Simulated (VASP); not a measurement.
A run of VASP 6.6.1 is set up as follows.

INCAR

```
SYSTEM = Be
ALGO = Normal ; EDIFF = 1E-8
ENCUT = 520 ; GGA = PE
ISIF = 2 ; ISMEAR = -1
LASPH = .True. ; LCHARG = .False.
LEFG = .True. ; LREAL = .False.
LWAVE = .False. ; NBANDS = 7
NELM = 60 ; PREC = Accurate
SIGMA = 0.05
```

KPOINTS

```
k-points
0
Gamma
  20 20 20
  0 0 0
```

POSCAR

```
Be
1.0
   -1.2502352778      1.2502352778      1.2502352778
    1.2502352778     -1.2502352778      1.2502352778
    1.2502352778      1.2502352778     -1.2502352778
Be
1
Direct
    0.0000000000      0.0000000000      0.0000000000
```

Potentials or basis: VASP PAW PBE potentials, release 64 (Be).

Launch:

```console
$ cat potpaw_PBE.64/Be/POTCAR > POTCAR
$ mpirun -np 1 vasp_std > vasp.out
```

Q: Predict the pressure.

A: 0.1 GPa.

Q: Predict the band gap on the k mesh.

A: Zero (bands 1 and 2 overlap by 5.29 eV).

Run time: the VASP run behind this needed 8.6 s of wall time on one MPI rank of Intel Xeon 8259CL. The host was shared with other jobs, which can slow a run.
